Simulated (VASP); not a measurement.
A run of VASP 6.6.1 is set up as follows.

INCAR

```
SYSTEM = Ni
ALGO = Normal ; EDIFF = 1E-6
ENCUT = 520 ; GGA = PE
ISIF = 2 ; ISMEAR = -1
LASPH = .TRUE. ; LCHARG = .TRUE.
LELF = .TRUE. ; LREAL = .FALSE.
LVHAR = .TRUE. ; LWAVE = .FALSE.
NBANDS = 11 ; NELM = 60
PREC = Accurate ; SIGMA = 0.05
```

File KPOINTS:

```
k-points
0
G
  21 21 21
  0 0 0
```

POSCAR

```
Ni
1.0
    0.0000000000      1.7079508272      1.7079508272
    1.7079508272      0.0000000000      1.7079508272
    1.7079508272      1.7079508272      0.0000000000
Ni
1
Direct
    0.0000000000      0.0000000000      0.0000000000
```

Potentials or basis: VASP PAW PBE potentials, release 64 (Ni).

Run with:

```sh
$ cat potpaw_PBE.64/Ni/POTCAR > POTCAR
$ mpirun -np 1 vasp_std > vasp.out
```

(1) Predict the band gap on the k mesh.

(2) Predict the pressure.

## Answers

(1) zero (bands 5 and 6 overlap by 1.10 eV).

(2) 20.4 GPa.

Caveat: the cell stands under pressure; the run has no spin polarisation.

Cost: the PBE single point behind this took 26 s on one MPI rank of AMD EPYC 7R43 (Zen 3). The host was shared, so the time is rough.
